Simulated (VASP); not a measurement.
# MnO2 (P-3m1) in VASP: notebook

Runs on MnO2. Level: PBE+U. Tasks: single point.

Program: VASP 6.6.1. These are calculated values, not measurements. Logs are shortened: lines on timing, memory, paths and dates and some standing lists are left out, and cuts for length are marked.

## 1. The cell of the first run

The structure is trigonal, space group P-3m1 (No. 164). Conventional cell: a = 2.921 Å, b = 2.921 Å, c = 4.883 Å, α = 90.00°, β = 90.00°, γ = 120.00°. Within 2.6 Å of Mn (site symmetry -3m) lie 6 O at 1.94 Å. Within 2.6 Å of O (site symmetry 3m) lie 3 Mn at 1.94 Å and 3 O at 2.54 Å.

## 2. Single point, PBE+U, collinear spin (12.03 Å³/atom)

INCAR

```
SYSTEM = MnO2
ALGO = Normal ; EDIFF = 1E-6
ENCUT = 700 ; GGA = PE
GGA_COMPAT = .FALSE. ; ISIF = 2
ISMEAR = 0 ; ISPIN = 2
LASPH = .TRUE. ; LCHARG = .TRUE.
LDAU = .TRUE. ; LDAUJ = 0 0
LDAUL = 2 -1 ; LDAUPRINT = 1
LDAUTYPE = 2 ; LDAUU = 3.9 0
LELF = .TRUE. ; LMAXMIX = 4
LORBIT = 11 ; LREAL = .FALSE.
LVHAR = .TRUE. ; LWAVE = .FALSE.
MAGMOM = 3.15 -0.15 -0.15 ; NBANDS = 24
NELM = 200 ; PREC = Accurate
SIGMA = 0.05
```

KPOINTS

```
k-points
0
G
  10 10 6
  0 0 0
```

POSCAR

```
MnO2
1.0
    2.9206562097      0.0000000000      0.0000000000
   -1.4603281048      2.5293624733      0.0000000000
    0.0000000000      0.0000000000      4.8834268908
Mn O
1 2
Direct
    0.0000000000      0.0000000000      0.0000000000
    0.3333333333      0.6666666667      0.1947937262
    0.6666666667      0.3333333333      0.8052062738
```

Potentials or basis: VASP PAW PBE potentials, release 64 (Mn_sv, O).

Command:

```
cat potpaw_PBE.64/Mn_sv/POTCAR potpaw_PBE.64/O/POTCAR > POTCAR
mpirun -np 1 vasp_std > vasp.out
```

OUTCAR:

```text
SYSTEM = MnO2
   EDIFF = 1E-6
   ENCUT = 700
   GGA = PE
   ISIF = 2
   ISMEAR = 0
   ISPIN = 2
   LASPH = .TRUE.
   LORBIT = 11
   LREAL = .FALSE.
   NELM = 200
   PREC = Accurate

 ion  position               nearest neighbor table
   1  0.000  0.000  0.000-   2 1.94   3 1.94   2 1.94   3 1.94   3 1.94   2 1.94
   2  0.333  0.667  0.195-   1 1.94   1 1.94   1 1.94
   3  0.667  0.333  0.805-   1 1.94   1 1.94   1 1.94

  LATTYP: Found a hexagonal cell.
 ALAT       =     2.9206562097
 C/A-ratio  =     1.6720307151

  Lattice vectors:

 A1 = (   2.9206562097,   0.0000000000,   0.0000000000)
 A2 = (  -1.4603281048,   2.5293624733,   0.0000000000)
 A3 = (   0.0000000000,   0.0000000000,   4.8834268908)

Analysis of symmetry for initial positions (statically):
=====================================================================
 Subroutine PRICEL returns:
 Original cell was already a primitive cell.

 Routine SETGRP: Setting up the symmetry group for a
 hexagonal supercell.

 Subroutine GETGRP returns: Found 12 space group operations
 (whereof 12 operations were pure point group operations)
 out of a pool of 24 trial point group operations.

The static configuration has the point symmetry D_3d.

Analysis of symmetry for dynamics (positions and initial velocities):
=====================================================================
 Subroutine PRICEL returns:
 Original cell was already a primitive cell.

 Routine SETGRP: Setting up the symmetry group for a
 hexagonal supercell.

 Subroutine GETGRP returns: Found 12 space group operations
 (whereof 12 operations were pure point group operations)
 out of a pool of 24 trial point group operations.

The dynamic configuration has the point symmetry D_3d.

Analysis of structural, dynamic, and magnetic symmetry:
=====================================================================
 Subroutine PRICEL returns:
 Original cell was already a primitive cell.

 Routine SETGRP: Setting up the symmetry group for a
 hexagonal supercell.

 Subroutine GETGRP returns: Found 12 space group operations
 (whereof 12 operations were pure point group operations)
 out of a pool of 24 trial point group operations.

The overall configuration has the point symmetry D_3d.

 Subroutine INISYM returns: Found 12 space group operations
 (whereof 12 operations are pure point group operations),
 and found     1 'primitive' translations

----------------------------------------------------------------------------------------

                                     Primitive cell

  volume of cell :      36.0758

  direct lattice vectors                    reciprocal lattice vectors
     2.920656210  0.000000000  0.000000000     0.342388809  0.197678271  0.000000000
    -1.460328105  2.529362473  0.000000000     0.000000000  0.395356542  0.000000000
     0.000000000  0.000000000  4.883426891     0.000000000  0.000000000  0.204774234

  length of vectors
     2.920656210  2.920656210  4.883426891     0.395356542  0.395356542  0.204774234

  position of ions in fractional coordinates (direct lattice)
     0.000000000  0.000000000  0.000000000
     0.333333333  0.666666667  0.194793726
     0.666666667  0.333333333  0.805206274

  ion indices of the primitive-cell ions
   primitive index   ion index
                 1           1
                 2           2
                 3           3

----------------------------------------------------------------------------------------

 KPOINTS: k-points

Automatic generation of k-mesh.
 Grid dimensions read from file:
 generate k-points for:   10   10    6

 Generating k-lattice:

  Cartesian coordinates                     Fractional coordinates (reciprocal lattice)
     0.034238881  0.019767827  0.000000000     0.100000000  0.000000000  0.000000000
     0.000000000  0.039535654  0.000000000     0.000000000  0.100000000  0.000000000
     0.000000000  0.000000000  0.034129039     0.000000000  0.000000000  0.166666667

  Length of vectors
     0.039535654  0.039535654  0.034129039

  Shift w.r.t. Gamma in fractional coordinates (k-lattice)
     0.000000000  0.000000000  0.000000000

 Subroutine IBZKPT returns following result:
 ===========================================

 Found     72 irreducible k-points:

 Following reciprocal coordinates:
            Coordinates               Weight
  0.000000  0.000000  0.000000      1.000000
  0.100000 -0.000000  0.000000      6.000000
  0.200000 -0.000000  0.000000      6.000000
  0.300000  0.000000  0.000000      6.000000
  0.400000  0.000000  0.000000      6.000000
  0.500000  0.000000  0.000000      3.000000
[... 16 lines left out ...]
  0.000000  0.400000  0.166667      6.000000
  0.500000  0.000000  0.166667      6.000000
 [... further k-points ...]
   k-points           NKPTS =     72   k-points in BZ     NKDIM =     72   number of bands    NBANDS=     24
   number of dos      NEDOS =    301   number of ions     NIONS =      3
   total plane-waves  NPLWV =  32928
   dimension x,y,z NGX =    28 NGY =   28 NGZ =   42
   dimension x,y,z NGXF=    56 NGYF=   56 NGZF=   84
   ions per type =               1   2
   NGX,Y,Z   is equivalent  to a cutoff of  15.94, 15.94, 14.30 a.u.
   NGXF,Y,Z  is equivalent  to a cutoff of  31.88, 31.88, 28.60 a.u.
 SYSTEM =  MnO2
   PREC   = accura    normal or accurate (medium, high low for compatibility)
   ISTART =      0    job   : 0-new  1-cont  2-samecut
   ICHARG =      2    charge: 1-file 2-atom 10-const
   ISPIN  =      2    spin polarized calculation?
   LNONCOLLINEAR =      F non collinear calculations
   LSORBIT =      F    spin-orbit coupling
   LASPH  =      T    aspherical Exc in radial PAW
   ENCUT  =  700.0 eV  51.45 Ry    7.17 a.u.   6.30  6.30 10.53*2*pi/ulx,y,z
   NELM   =    200;   NELMIN=  2; NELMDL= -5     # of ELM steps
   EDIFF  = 0.1E-05   stopping-criterion for ELM
   LREAL  =      F    real-space projection
   EDIFFG = 0.1E-04   stopping-criterion for IOM
   NSW    =      0    number of steps for IOM
   IBRION =     -1    ionic relax: 0-MD 1-quasi-New 2-CG
   NFREE  =      0    steps in history (QN), initial steepest desc. (CG)
   ISIF   =      2    stress and relaxation
   ISYM   =      2    0-nonsym 1-usesym 2-fastsym
   POTIM  = 0.5000    time-step for ionic-motion
   TEBEG  =    0.0;   TEEND  =   0.0 temperature during run
   PSTRESS=    0.0 pullay stress
   NELECT =      27.0000    total number of electrons
   NUPDOWN=      -1.0000    fix difference up-down
   EMIN   =  10.00;   EMAX   =-10.00  energy-range for DOS
   EFERMI =   0.00;   METHOD = LEGACY
   ISMEAR =     0;   SIGMA  =   0.05  broadening in eV -4-tet -1-fermi 0-gaus
   EFERMI_NEDOS =   21; number of points for ismear=-14 and -15
   IALGO  =     38    algorithm
   IMIX   =      4    mixing-type and parameters
     AMIX     =   0.40;   BMIX     =  1.00
     AMIX_MAG =   1.60;   BMIX_MAG =  1.00
  volume/ion in A,a.u.               =      12.03        81.15
  Fermi-wavevector in a.u.,A,eV,Ry     =   1.486360  2.808813 30.058891  2.209266
  Thomas-Fermi vector in A             =   2.599656
   LORBIT       =     11    0 simple, 1 ext, 2 COOP (PROOUT), +10 PAW based schemes
 LDA+U is selected, type is set to LDAUTYPE =  2
   angular momentum for each species LDAUL =     2   -1
   U (eV)           for each species LDAUU =   3.9  0.0
   J (eV)           for each species LDAUJ =   0.0  0.0
   GGA     = PE    functional components
   LHFCALC =     F    Hartree Fock is set to
   AEXX    =    0.0000 exact exchange contribution
   IVDW    =     0    specifies the selected vdW correction
   LEPSILON=     F    determine dielectric tensor
   LRPA    =     F    only Hartree local field effects (RPA)
 spin polarized calculation
 Gauss-broadening in eV      SIGMA  =   0.05
  energy-cutoff  :      700.00
  volume of cell :       36.08
 maximum number of plane-waves:      1531
 NGX is ok and might be reduce to    28

atom =   1  type =  1  l = 2

 onsite density matrix

spin component  1

  0.7349 -0.0000 -0.0000  0.2220  0.0000
 -0.0000  0.6744 -0.0000  0.0000  0.2220
 -0.0000 -0.0000  0.9282 -0.0000 -0.0000
  0.2220  0.0000 -0.0000  0.6744  0.0000
  0.0000  0.2220 -0.0000  0.0000  0.7349

spin component  2

  0.1466  0.0000 -0.0000 -0.0918  0.0000
  0.0000  0.1596  0.0000  0.0000 -0.0918
 -0.0000  0.0000  0.0608  0.0000 -0.0000
 -0.0918  0.0000  0.0000  0.1596 -0.0000
  0.0000 -0.0918 -0.0000 -0.0000  0.1466

 occupancies and eigenvectors

  o =  0.0608  v =  0.0000  0.0000  0.0000  0.0000  0.0000 -0.0000 -0.0000 -1.0000 -0.0000 -0.0000      0.0000  0.0000  0.0000  0.0000  0.0000  0.0000  0.0000  0.0000  0.0000  0.0000
  o =  0.0611  v =  0.0000  0.0000  0.0000  0.0000  0.0000  0.4057 -0.5672 -0.0000  0.3778 -0.6091      0.0000  0.0000  0.0000  0.0000  0.0000  0.0000  0.0000  0.0000  0.0000  0.0000
  o =  0.0611  v =  0.0000  0.0000  0.0000  0.0000  0.0000  0.6091  0.3778 -0.0000  0.5672  0.4057      0.0000  0.0000  0.0000  0.0000  0.0000  0.0000  0.0000  0.0000  0.0000  0.0000
  o =  0.2451  v =  0.0000  0.0000  0.0000  0.0000  0.0000  0.3773  0.6094 -0.0000 -0.4052 -0.5675      0.0000  0.0000  0.0000  0.0000  0.0000  0.0000  0.0000  0.0000  0.0000  0.0000
  o =  0.2451  v =  0.0000  0.0000  0.0000  0.0000  0.0000 -0.5675  0.4052  0.0000  0.6094 -0.3773      0.0000  0.0000  0.0000  0.0000  0.0000  0.0000  0.0000  0.0000  0.0000  0.0000
  o =  0.4806  v = -0.3642 -0.6272 -0.0000  0.4172  0.5476  0.0000  0.0000  0.0000  0.0000  0.0000      0.0000  0.0000  0.0000  0.0000  0.0000  0.0000  0.0000  0.0000  0.0000  0.0000
  o =  0.4806  v =  0.5476 -0.4172  0.0000 -0.6272  0.3642  0.0000  0.0000  0.0000  0.0000  0.0000      0.0000  0.0000  0.0000  0.0000  0.0000  0.0000  0.0000  0.0000  0.0000  0.0000
  o =  0.9282  v = -0.0000 -0.0000 -1.0000 -0.0000 -0.0000  0.0000  0.0000  0.0000  0.0000  0.0000      0.0000  0.0000  0.0000  0.0000  0.0000  0.0000  0.0000  0.0000  0.0000  0.0000
  o =  0.9287  v =  0.4171 -0.5476 -0.0000  0.3642 -0.6273  0.0000  0.0000  0.0000  0.0000  0.0000      0.0000  0.0000  0.0000  0.0000  0.0000  0.0000  0.0000  0.0000  0.0000  0.0000
  o =  0.9287  v =  0.6273  0.3642 -0.0000  0.5476  0.4171  0.0000  0.0000  0.0000  0.0000  0.0000      0.0000  0.0000  0.0000  0.0000  0.0000  0.0000  0.0000  0.0000  0.0000  0.0000

 number of electron      26.9999994 magnetization       3.0000068

 Free energy of the ion-electron system (eV)
  ---------------------------------------------------
  ext. energy  EPLUGINS =         0.00000000
  ---------------------------------------------------
  free energy    TOTEN  =       -21.43049306 eV

  energy without entropy =      -21.43049306  energy(sigma->0) =      -21.43049306

 E-fermi :   3.1267     XC(G=0): -10.1888

 val. band max:        2.6510698401   @ k =   0.2000  -0.0000   0.0000
 cond. band min:       4.4721081421   @ k =   0.0000   0.3000   0.3333
 fundamental gap:      1.8210383020
 Fermi energy:         3.1266745489

 spin component 1

 k-point     1 :       0.0000    0.0000    0.0000
  band No.  band energies     occupation
      1     -78.8713      1.00000
      2     -47.5015      1.00000
      3     -47.4969      1.00000
      4     -47.4969      1.00000
      5     -15.8166      1.00000
      6     -13.6470      1.00000
[... 637 lines left out ...]
     23      20.4731      0.00000
     24      23.2049      0.00000

 [... further k-points ...]

 spin component 2

 k-point     1 :       0.0000    0.0000    0.0000
  band No.  band energies     occupation
      1     -75.2796      1.00000
      2     -44.0426      1.00000
      3     -44.0426      1.00000
      4     -43.8395      1.00000
      5     -15.8762      1.00000
      6     -13.8116      1.00000
[... 637 lines left out ...]
     23      21.0678      0.00000
     24      23.8539      0.00000

 [... further k-points ...]

------------------------ aborting loop because EDIFF is reached ----------------------------------------

  FORCE on cell =-STRESS in cart. coord.  units (eV):
  Direction    XX          YY          ZZ          XY          YZ          ZX
  --------------------------------------------------------------------------------------
  -------------------------------------------------------------------------------------
  Total       -0.4713100     -0.4713100     -0.0578610     -0.0000000      0.0000000     -0.0000000
  in kB      -20.9315313    -20.9315313     -2.5696897     -0.0000000      0.0000000     -0.0000000
  external PRESSURE =     -14.8109174 kB  Pullay stress =       0.0000000 kB

 VOLUME and BASIS-vectors are now :
 -----------------------------------------------------------------------------
  energy-cutoff  :      700.00
  volume of cell :       36.08
      direct lattice vectors                 reciprocal lattice vectors
     2.920656210  0.000000000  0.000000000     0.342388809  0.197678271  0.000000000
    -1.460328105  2.529362473  0.000000000     0.000000000  0.395356542  0.000000000
     0.000000000  0.000000000  4.883426891     0.000000000  0.000000000  0.204774234

 POSITION                                       TOTAL-FORCE (eV/Angst)
 -----------------------------------------------------------------------------------
      0.00000      0.00000      0.00000         0.000000      0.000000      0.000000
     -0.00000      1.68624      0.95126        -0.000000     -0.000000     -0.086489
      1.46033      0.84312      3.93217         0.000000      0.000000      0.086489
 -----------------------------------------------------------------------------------
    total drift:                                0.000000     -0.000000      0.000000

  FREE ENERGIE OF THE ION-ELECTRON SYSTEM (eV)
  ---------------------------------------------------
  free  energy   TOTEN  =       -21.4304930562 eV

  energy  without entropy=      -21.4304930562  energy(sigma->0) =      -21.43049306

 total charge

# of ion       s       p       d       tot
------------------------------------------
    1        2.199   6.103   4.396  12.698
    2        1.576   3.413   0.000   4.989
    3        1.576   3.413   0.000   4.989
--------------------------------------------------
tot          5.352  12.929   4.396  22.677

 magnetization (x)

# of ion       s       p       d       tot
------------------------------------------
    1        0.025   0.019   3.065   3.109
    2        0.002  -0.106   0.000  -0.104
    3        0.002  -0.106   0.000  -0.104
--------------------------------------------------
tot          0.029  -0.193   3.065   2.902
```

Wall time 3.3 min (1 thread of Intel Xeon Platinum 8259CL at 2.50GHz (Skylake/Cascade Lake), shared host); peak memory 0.29 GiB.

What came out:

| Property | Result |
| --- | --- |
| Free energy | -21.4305 eV |
| Pressure | -1.5 GPa |
| Largest force | 0.086 eV/Å |
| Band gap on the k mesh | 1.82 eV (least direct gap 2.00 eV) |
| Net moment | 3.00 μB per cell |
| Site moments | Mn +3.11; O -0.10 μB |
| Valence electrons inside the program's atomic spheres | Mn 12.70; O 4.99 |

Forces on the atoms (eV/Å):
```
Mn   0.000  0.000  0.000
O    0.000  0.000 -0.086
O    0.000  0.000  0.086
```

Stress tensor (GPa, compression positive):
```
-2.09  0.00  0.00
 0.00 -2.09  0.00
 0.00  0.00 -0.26
```

Levels at points of the mesh, in eV from the valence-band top:
Spin up:
```csv
k point,band 13,band 14,band 15,band 16,band 17,band 18
"(0.00, 0.00, 0.00)",-0.54,-0.54,-0.34,3.18,3.18,7.27
"(0.50, 0.00, 0.00)",-2.06,-1.38,-1.30,2.35,3.06,12.00
"(0.00, 0.00, 0.50)",-0.56,-0.56,-0.45,3.21,3.21,9.34
"(0.50, 0.00, 0.50)",-2.01,-1.55,-0.89,2.36,3.00,11.41
```
Spin down:
```csv
k point,band 10,band 11,band 12,band 13,band 14,band 15
"(0.00, 0.00, 0.00)",-0.73,-0.73,-0.47,2.87,2.87,4.22
"(0.50, 0.00, 0.00)",-2.16,-2.02,-1.38,2.97,3.54,3.77
"(0.00, 0.00, 0.50)",-1.40,-0.75,-0.75,2.87,2.87,4.25
"(0.50, 0.00, 0.50)",-2.11,-1.95,-0.98,2.99,3.53,3.77
```

Eigenvalues of the final occupation matrices:
```tsv
site	spin	trace	eigenvalues
site 1 d	1	3.75	0.48 0.48 0.93 0.93 0.93
site 1 d	2	0.67	0.06 0.06 0.06 0.25 0.25
```

Caveat: a cell with one magnetic atom can't hold antiferromagnetic order, which such compounds often take. A k mesh can miss the band edges.

## 3. Single point, PBE+U, collinear spin (12.81 Å³/atom)

This run uses another cell than the first one, of 12.81 Å³/atom.

INCAR

```
  ALGO = Normal
  EDIFF = 1E-6
  ENCUT = 700
  GGA = PE
  GGA_COMPAT = False
  ISIF = 2
  ISMEAR = 0
  ISPIN = 2
  LASPH = True
  LCHARG = False
  LDAU = True
  LDAUJ = 0 0
  LDAUL = 2 -1
  LDAUPRINT = 1
  LDAUTYPE = 2
  LDAUU = 3.9 0
  LMAXMIX = 4
  LORBIT = 11
  LREAL = False
  LWAVE = False
  MAGMOM = 3.15 -0.15 -0.15
  NBANDS = 24
  NELM = 200
  PREC = Accurate
  SIGMA = 0.05
```

KPOINTS

```
k-points
0
Gamma
  10 10 6
```

POSCAR

```
MnO2
1.0
    2.9176070627      0.0000000000      0.0000000000
   -1.4588035313      2.5267218345      0.0000000000
    0.0000000000      0.0000000000      5.2137478379
Mn O
1 2
Direct
    0.0000000000      0.0000000000      0.0000000000
    0.3333333333      0.6666666667      0.1826645439
    0.6666666667      0.3333333333      0.8173354561
```

Potentials or basis: VASP PAW PBE potentials, release 64 (Mn_sv, O).

Command:

```
cat potpaw_PBE.64/Mn_sv/POTCAR potpaw_PBE.64/O/POTCAR > POTCAR
mpirun -np 1 vasp_std > vasp.out
```

Run time: 6.5 min. Hardware: 1 thread of AMD EPYC 7R43 (Zen 3), shared host; peak memory 0.29 GiB.

The run converged. Its results:

```
Free energy                                           : -21.4383 eV
Pressure                                              : -1.4 GPa
Largest force                                         : 0.065 eV/Å
Band gap on the k mesh                                : 1.95 eV (least direct gap 2.12 eV)
Net moment                                            : 3.00 μB per cell
Site moments                                          : Mn +3.11; O -0.10 μB
Valence electrons inside the program's atomic spheres : Mn 12.70; O 4.99
```

Forces on the atoms (eV/Å):
```
Mn   0.000  0.000  0.000
O    0.000  0.000 -0.065
O    0.000  0.000  0.065
```

Stress tensor (GPa, compression positive):
```
-1.71  0.00  0.00
 0.00 -1.71  0.00
 0.00  0.00 -0.65
```

Levels at points of the mesh, in eV from the valence-band top:
Spin up:
```tsv
k point	band 12	band 13	band 14	band 15	band 16	band 17	band 18	band 19
(0.00, 0.00, 0.00)	-0.70	-0.48	-0.48	-0.44	3.27	3.27	7.21	10.66
(0.50, 0.00, 0.00)	-2.44	-1.97	-1.35	-1.15	2.44	3.12	11.99	12.89
(0.00, 0.00, 0.50)	-1.07	-0.48	-0.48	-0.45	3.28	3.28	9.06	9.17
(0.50, 0.00, 0.50)	-2.41	-1.95	-1.44	-0.92	2.44	3.09	11.50	12.92
```
Spin down:
```tsv
k point	band 10	band 11	band 12	band 13	band 14	band 15
(0.00, 0.00, 0.00)	-0.67	-0.67	-0.57	2.93	2.93	4.28
(0.50, 0.00, 0.00)	-2.07	-1.94	-1.23	3.04	3.61	3.84
(0.00, 0.00, 0.50)	-1.19	-0.68	-0.68	2.93	2.93	4.31
(0.50, 0.00, 0.50)	-2.05	-1.90	-1.00	3.04	3.60	3.84
```

Eigenvalues of the final occupation matrices:
| site | spin | trace | eigenvalues |
| --- | --- | --- | --- |
| site 1 d | 1 | 3.75 | 0.48 0.48 0.93 0.93 0.93 |
| site 1 d | 2 | 0.68 | 0.06 0.06 0.06 0.25 0.25 |

Caveat: a cell with one magnetic atom can't hold antiferromagnetic order, which such compounds often take. A k mesh can miss the band edges.
